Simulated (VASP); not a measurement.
# W2Se3S (an interface model) in VASP: single point with PBEsol+D3(BJ)

Aim: the single point of W2Se3S (an interface model) with PBEsol+D3(BJ).

All numbers are computed with VASP 6.6.1; they aren't measurements. Logs are shortened: lines on timing, memory, paths and dates and some standing lists are left out, and cuts for length are marked.

**1. The cell of the first run**

The cell holds layers of an interface, 6 atoms: a = 3.211 Å, b = 3.211 Å, c = 24.760 Å, α = 90.00°, β = 90.00°, γ = 120.00°.

**2. Single point, PBEsol+D3(BJ)**

Input file INCAR:

```
PREC = Accurate
ENCUT = 400
EDIFF = 1E-6
ISMEAR = 0
SIGMA = 0.04
LREAL = F
LASPH = T
NELM = 120
ALGO = Normal
ISIF = 2
LWAVE = F
LCHARG = T
LDIPOL = T
IDIPOL = 3
DIPOL = 0.5 0.5 0.501
GGA = PS
IVDW = 12
LELF = T
LVHAR = T
LVACPOTAV = T
NBANDS = 35
GGA_COMPAT = F
NELMDL = -8
```

Input file KPOINTS:

```
regular mesh
0
Gamma
  12 12 1
```

Input file POSCAR:

```
W2Se3S
1.0
    3.2108324011      0.0000000000      0.0000000000
   -1.6054162005      2.7806624266      0.0000000000
    0.0000000000      0.0000000000     24.7600000000
Se W S
3 2 1
Direct
    0.6666666667      0.3333333333      0.2975929044
    0.6666666667      0.3333333333      0.4341782527
    0.6666666667      0.3333333333      0.7027366339
    0.3333333333      0.6666666667      0.3659154730
    0.3333333333      0.6666666667      0.6340223148
    0.6666666667      0.3333333333      0.5724203340
```

Potentials or basis: VASP PAW PBE potentials, release 64 (Se, W_sv, S).

On the command line:

```console
> cat potpaw_PBE.64/Se/POTCAR potpaw_PBE.64/W_sv/POTCAR potpaw_PBE.64/S/POTCAR > POTCAR
> mpirun -np 1 vasp_std > vasp.out
```

OUTCAR:

```text
PREC = Accurate
   ENCUT = 400
   EDIFF = 1E-6
   ISMEAR = 0
   LREAL = F
   LASPH = T
   NELM = 120
   ISIF = 2
   GGA = PS
   IVDW = 12
   NELMDL = -8
 IVDW          = 12

 ion  position               nearest neighbor table
   1  0.667  0.333  0.298-   4 2.51   4 2.51   4 2.51
   2  0.667  0.333  0.434-   4 2.51   4 2.51   4 2.51
   3  0.667  0.333  0.703-   5 2.52   5 2.52   5 2.52
   4  0.333  0.667  0.366-   2 2.51   2 2.51   2 2.51   1 2.51   1 2.51   1 2.51
   5  0.333  0.667  0.634-   6 2.40   6 2.40   6 2.40   3 2.52   3 2.52   3 2.52
   6  0.667  0.333  0.572-   5 2.40   5 2.40   5 2.40

  LATTYP: Found a hexagonal cell.
 ALAT       =     3.2108324011
 C/A-ratio  =     7.7113959581

  Lattice vectors:

 A1 = (   3.2108324011,   0.0000000000,   0.0000000000)
 A2 = (  -1.6054162005,   2.7806624266,   0.0000000000)
 A3 = (   0.0000000000,   0.0000000000,  24.7600000000)

Analysis of symmetry for initial positions (statically):
=====================================================================
 Subroutine PRICEL returns:
 Original cell was already a primitive cell.

 Routine SETGRP: Setting up the symmetry group for a
 hexagonal supercell.

 Subroutine GETGRP returns: Found  6 space group operations
 (whereof  6 operations were pure point group operations)
 out of a pool of 24 trial point group operations.

The static configuration has the point symmetry C_3v.

Analysis of symmetry for dynamics (positions and initial velocities):
=====================================================================
 Subroutine PRICEL returns:
 Original cell was already a primitive cell.

 Routine SETGRP: Setting up the symmetry group for a
 hexagonal supercell.

 Subroutine GETGRP returns: Found  6 space group operations
 (whereof  6 operations were pure point group operations)
 out of a pool of 24 trial point group operations.

The dynamic configuration has the point symmetry C_3v.

 Subroutine INISYM returns: Found  6 space group operations
 (whereof  6 operations are pure point group operations),
 and found     1 'primitive' translations

----------------------------------------------------------------------------------------

                                     Primitive cell

  volume of cell :     221.0632

  direct lattice vectors                    reciprocal lattice vectors
     3.210832401  0.000000000  0.000000000     0.311445717  0.179813269  0.000000000
    -1.605416200  2.780662427  0.000000000     0.000000000  0.359626537  0.000000000
     0.000000000  0.000000000 24.760000000     0.000000000  0.000000000  0.040387722

  length of vectors
     3.210832401  3.210832401 24.760000000     0.359626537  0.359626537  0.040387722

  position of ions in fractional coordinates (direct lattice)
     0.666666667  0.333333333  0.297592904
     0.666666667  0.333333333  0.434178253
     0.666666667  0.333333333  0.702736634
     0.333333333  0.666666667  0.365915473
     0.333333333  0.666666667  0.634022315
     0.666666667  0.333333333  0.572420334

  ion indices of the primitive-cell ions
   primitive index   ion index
                 1           1
                 2           2
                 3           3
                 4           4
                 5           5
                 6           6

----------------------------------------------------------------------------------------

 KPOINTS: regular mesh

Automatic generation of k-mesh.
 Grid dimensions read from file:
 generate k-points for:   12   12    1

 Generating k-lattice:

  Cartesian coordinates                     Fractional coordinates (reciprocal lattice)
     0.025953810  0.014984439  0.000000000     0.083333333 -0.000000000  0.000000000
     0.000000000  0.029968878  0.000000000     0.000000000  0.083333333  0.000000000
     0.000000000  0.000000000  0.040387722     0.000000000  0.000000000  1.000000000

  Length of vectors
     0.029968878  0.029968878  0.040387722

  Shift w.r.t. Gamma in fractional coordinates (k-lattice)
     0.000000000  0.000000000  0.000000000

 Subroutine IBZKPT returns following result:
 ===========================================

 Found     19 irreducible k-points:

 Following reciprocal coordinates:
            Coordinates               Weight
  0.000000  0.000000  0.000000      1.000000
  0.083333  0.000000  0.000000      6.000000
  0.166667 -0.000000  0.000000      6.000000
  0.250000 -0.000000  0.000000      6.000000
  0.333333  0.000000  0.000000      6.000000
  0.416667  0.000000  0.000000      6.000000
[... 11 lines left out ...]
  0.333333  0.250000  0.000000     12.000000
  0.333333  0.333333  0.000000      2.000000
   k-points           NKPTS =     19   k-points in BZ     NKDIM =     19   number of bands    NBANDS=     35
   number of dos      NEDOS =    301   number of ions     NIONS =      6
   total plane-waves  NPLWV =  93312
   dimension x,y,z NGX =    24 NGY =   24 NGZ =  162
   dimension x,y,z NGXF=    48 NGYF=   48 NGZF=  324
   ions per type =               3   2   1
   NGX,Y,Z   is equivalent  to a cutoff of  12.43, 12.43, 10.88 a.u.
   NGXF,Y,Z  is equivalent  to a cutoff of  24.85, 24.85, 21.75 a.u.
 SYSTEM =  unknown system
   PREC   = accura    normal or accurate (medium, high low for compatibility)
   ISTART =      0    job   : 0-new  1-cont  2-samecut
   ICHARG =      2    charge: 1-file 2-atom 10-const
   ISPIN  =      1    spin polarized calculation?
   LNONCOLLINEAR =      F non collinear calculations
   LSORBIT =      F    spin-orbit coupling
   LASPH  =      T    aspherical Exc in radial PAW
   ENCUT  =  400.0 eV  29.40 Ry    5.42 a.u.   5.24  5.24 40.38*2*pi/ulx,y,z
   NELM   =    120;   NELMIN=  2; NELMDL= -8     # of ELM steps
   EDIFF  = 0.1E-05   stopping-criterion for ELM
   LREAL  =      F    real-space projection
[... 7 lines left out ...]
   TEBEG  =    0.0;   TEEND  =   0.0 temperature during run
   PSTRESS=    0.0 pullay stress
   NELECT =      52.0000    total number of electrons
   NUPDOWN=      -1.0000    fix difference up-down
   EMIN   =  10.00;   EMAX   =-10.00  energy-range for DOS
   EFERMI =   0.00;   METHOD = LEGACY
   ISMEAR =     0;   SIGMA  =   0.04  broadening in eV -4-tet -1-fermi 0-gaus
   EFERMI_NEDOS =   21; number of points for ismear=-14 and -15
   IALGO  =     38    algorithm
   IMIX   =      4    mixing-type and parameters
     AMIX     =   0.40;   BMIX     =  1.00
     AMIX_MAG =   1.60;   BMIX_MAG =  1.00
  volume/ion in A,a.u.               =      36.84       248.63
  Fermi-wavevector in a.u.,A,eV,Ry     =   1.010579  1.909718 13.895231  1.021271
  Thomas-Fermi vector in A             =   2.143577
   LORBIT       =      0    0 simple, 1 ext, 2 COOP (PROOUT), +10 PAW based schemes
   GGA     = PS    functional components
   LHFCALC =     F    Hartree Fock is set to
   AEXX    =    0.0000 exact exchange contribution
   IVDW    =    12    specifies the selected vdW correction
   LEPSILON=     F    determine dielectric tensor
   LRPA    =     F    only Hartree local field effects (RPA)
 non-spin polarized calculation
 Gauss-broadening in eV      SIGMA  =   0.04
  energy-cutoff  :      400.00
  volume of cell :      221.06
 maximum number of plane-waves:      4040
 NGX is ok and might be reduce to    24
   NGX = 11   NGY = 11   NGZ = 81

 number of electron      52.0000010 magnetization

 dipolmoment           0.000000      0.000000     -0.029713 electrons x Angstroem

 Free energy of the ion-electron system (eV)
  ---------------------------------------------------
  ext. energy  EPLUGINS =         0.00000000
  ---------------------------------------------------
  free energy    TOTEN  =       -47.37473197 eV

  energy without entropy =      -47.37473197  energy(sigma->0) =      -47.37473197

 E-fermi :   1.4551     XC(G=0):  -6.1880

 val. band max:        1.1364328820   @ k =   0.3333   0.3333   0.0000
 cond. band min:       2.2836838858   @ k =   0.1667   0.1667   0.0000
 fundamental gap:      1.1472510039
 Fermi energy:         1.4550788167

 k-point     1 :       0.0000    0.0000    0.0000
  band No.  band energies     occupation
      1     -73.3943      2.00000
      2     -72.7265      2.00000
      3     -37.6709      2.00000
      4     -37.4968      2.00000
      5     -37.4968      2.00000
      6     -37.0409      2.00000
[... 27 lines left out ...]
     34       4.5422      0.00000
     35       5.0825      0.00000

 k-point     2 :       0.0833    0.0000    0.0000
  band No.  band energies     occupation
      1     -73.3933      2.00000
      2     -72.7255      2.00000
      3     -37.6670      2.00000
      4     -37.5178      2.00000
      5     -37.5017      2.00000
      6     -37.0369      2.00000
[... 27 lines left out ...]
     34       4.5742      0.00000
     35       5.3272      0.00000

 k-point     3 :       0.1667   -0.0000    0.0000
  band No.  band energies     occupation
      1     -73.3906      2.00000
      2     -72.7227      2.00000
      3     -37.6563      2.00000
      4     -37.5749      2.00000
      5     -37.5150      2.00000
      6     -37.0260      2.00000
[... 27 lines left out ...]
     34       4.9877      0.00000
     35       5.7723      0.00000
[... 533 lines left out ...]
 k-point    18 :       0.3333    0.2500    0.0000
  band No.  band energies     occupation
      1     -73.3780      2.00000
      2     -72.7102      2.00000
      3     -37.7503      2.00000
      4     -37.6580      2.00000
      5     -37.6071      2.00000
      6     -37.0732      2.00000
[... 27 lines left out ...]
     34       6.1572      0.00000
     35       6.3906      0.00000

 k-point    19 :       0.3333    0.3333    0.0000
  band No.  band energies     occupation
      1     -73.3775      2.00000
      2     -72.7097      2.00000
      3     -37.7263      2.00000
      4     -37.6947      2.00000
      5     -37.6051      2.00000
      6     -37.0488      2.00000
[... 27 lines left out ...]
     34       6.3557      0.00000
     35       6.6056      0.00000

------------------------ aborting loop because EDIFF is reached ----------------------------------------

 Edisp (eV)   -2.06761

 E8    (eV) :    -1.4016

  FORCE on cell =-STRESS in cart. coord.  units (eV):
  Direction    XX          YY          ZZ          XY          YZ          ZX
  --------------------------------------------------------------------------------------
  -------------------------------------------------------------------------------------
  Total      -0.03284    -0.03284     0.29828    -0.00000    -0.00000     0.00000
  in kB      -0.23802    -0.23802     2.16179    -0.00000    -0.00000     0.00000
  external pressure =        0.56 kB  Pullay stress =        0.00 kB

 VOLUME and BASIS-vectors are now :
 -----------------------------------------------------------------------------
  energy-cutoff  :      400.00
  volume of cell :      221.06
      direct lattice vectors                 reciprocal lattice vectors
     3.210832401  0.000000000  0.000000000     0.311445717  0.179813269  0.000000000
    -1.605416200  2.780662427  0.000000000     0.000000000  0.359626537  0.000000000
     0.000000000  0.000000000 24.760000000     0.000000000  0.000000000  0.040387722

 POSITION                                       TOTAL-FORCE (eV/Angst)
 -----------------------------------------------------------------------------------
      1.60542      0.92689      7.36840        -0.000000      0.000000     -0.066740
      1.60542      0.92689     10.75025        -0.000000      0.000000      0.064733
      1.60542      0.92689     17.39976        -0.000000      0.000000      0.062659
     -0.00000      1.85377      9.06007         0.000000     -0.000000     -0.000615
     -0.00000      1.85377     15.69839        -0.000000     -0.000000     -0.037039
      1.60542      0.92689     14.17313        -0.000000     -0.000000     -0.022998
 -----------------------------------------------------------------------------------
    total drift:                                0.000000     -0.000000     -0.000205

  FREE ENERGIE OF THE ION-ELECTRON SYSTEM (eV)
  ---------------------------------------------------
  free  energy   TOTEN  =       -49.4423438460 eV

  energy  without entropy=      -49.4423438460  energy(sigma->0) =      -49.44234385

 vacuum level on the upper side and lower side of the slab         5.622         6.224
```

It took 6.4 min on 1 thread of Intel Xeon 8259CL, shared host; peak memory 0.35 GiB.

What came out:

```yaml
Free_energy: -49.4423 eV
Largest_force: 0.067 eV/Å
Band_gap_on_the_k_mesh: 1.15 eV (least direct gap 1.16 eV)
Dispersion_energy_per_atom: -0.345 eV
```

Forces on the atoms (eV/Å):
```
Se   0.000  0.000 -0.067
Se   0.000  0.000  0.065
Se   0.000  0.000  0.063
W    0.000  0.000 -0.001
W    0.000  0.000 -0.037
S    0.000  0.000 -0.023
```

Caveat: the PAW data sets were made with another functional, which shifts forces and pressure a little; spin-orbit coupling is left out, which moves the levels of the heavy elements.
